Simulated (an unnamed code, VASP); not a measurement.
# Two plane-wave programs on ZnCdO

Contents of INCAR:

```
PREC     = Accurate       # precision mode
ENCUT    = 700            # plane-wave cutoff, eV
EDIFF    = 1E-6           # SCF threshold, eV
ISMEAR   = 0              # smearing method
SIGMA    = 0.1            # smearing width, eV
LREAL    = False          # projectors in reciprocal space
LASPH    = True           # aspherical terms in the spheres
NELM     = 120            # most SCF steps
ALGO     = Normal         # electronic algorithm
ISIF     = 2              # what is computed and relaxed
LWAVE    = False          # write WAVECAR
LCHARG   = False          # write CHGCAR
GGA      = PE             # functional
NBANDS   = 47             # bands
GGA_COMPAT= False
```

Contents of KPOINTS:

```
regular mesh
0
Gamma
  6 6 4
```

File POSCAR:

```
ZnCdO
1.0
    3.6675825100      0.0000000000      0.0000000000
    0.0000000000      3.6675825100      0.0000000000
    0.0000000000      0.0000000000      7.1792809800
Zn Cd O
2 2 2
Direct
    0.5000000000      0.5000000000      0.0000000000
    0.5000000000      0.5000000000      0.5000000000
    0.0000000000      0.0000000000      0.2500000000
    0.0000000000      0.0000000000      0.7500000000
    0.0000000000      0.5000000000      0.0000000000
    0.5000000000      0.0000000000      0.5000000000
```

Input for the unnamed code:

```yaml
crystal:
  lattice:
    - [3.66758251, 0.0, 0.0]
    - [0.0, 3.66758251, 0.0]
    - [0.0, 0.0, 7.17928098]
  atoms:
    - { symbol: Zn, position: [0.5, 0.5, 0.0] }
    - { symbol: Zn, position: [0.5, 0.5, 0.5] }
    - { symbol: Cd, position: [0.0, 0.0, 0.25] }
    - { symbol: Cd, position: [0.0, 0.0, 0.75] }
    - { symbol: O, position: [0.0, 0.5, 0.0] }
    - { symbol: O, position: [0.5, 0.0, 0.5] }
basis:
  ecutwfc: 420
kpoints:
  mp_grid: { grid: [6, 6, 4] }
hamiltonian:
  xc: pbe
scf:
  occupations: { method: gaussian, width: 0.1 }
  lower_state_search: "off"
output:
  forces: true
  stress: true
  eigenvalues: true
```

Change from the starting cell: species swapped into the CaNiN type (P4_2/mmc, No. 131).

Alike in both runs: task single point; functional PBE; k mesh 6 × 6 × 4; occupations gaussian, width 0.1 eV; no spin polarisation.

|  | VASP | unnamed code |
| --- | --- | --- |
| version | VASP 6.6.1 | unnamed code |
| potentials or method | VASP PAW PBE potentials, release 64 (Zn, Cd_sv_GW, O) | scalar-relativistic, plane waves, PAW |
| plane-wave cutoff (eV) | 700 | 420 |
| valence electrons in the cell | 76 | 76 |

VASP gave:

```
gap on the k mesh at the Fermi level (eV)                     : none
pressure (GPa)                                                : 8.3
traceless stress, the component that is largest in VASP (GPa) : -2.51
```

Q: Estimate the unnamed code's values.

A: gap on the k mesh at the Fermi level (eV): none; pressure (GPa): 7.9; traceless stress, the component that is largest in VASP (GPa): -1.93.

A gap of «none» marks a metal or a gap that the smearing closes. With one functional, cell and mesh, what is left measures potentials, basis and numerics.

How long it took:

|  | unnamed code | VASP |
| --- | --- | --- |
| wall time | 6.8 s | not given |
| run on | 1 thread | 1 core |
| processor | Intel Xeon at 2.7 GHz | Intel Xeon Platinum 8488C (Sapphire Rapids) |
| launch command | `dft run input.yaml --threads 1 --pin off --max-ram 2560MiB --backend cpu --events-out ev --progress --plain --runs-dir out` | `mpirun -np 1 vasp_std > vasp.out` |

Each time is that of a single run on a host shared with other jobs, which can slow it. A time includes anything else that the run computed. The unnamed code was a development build.
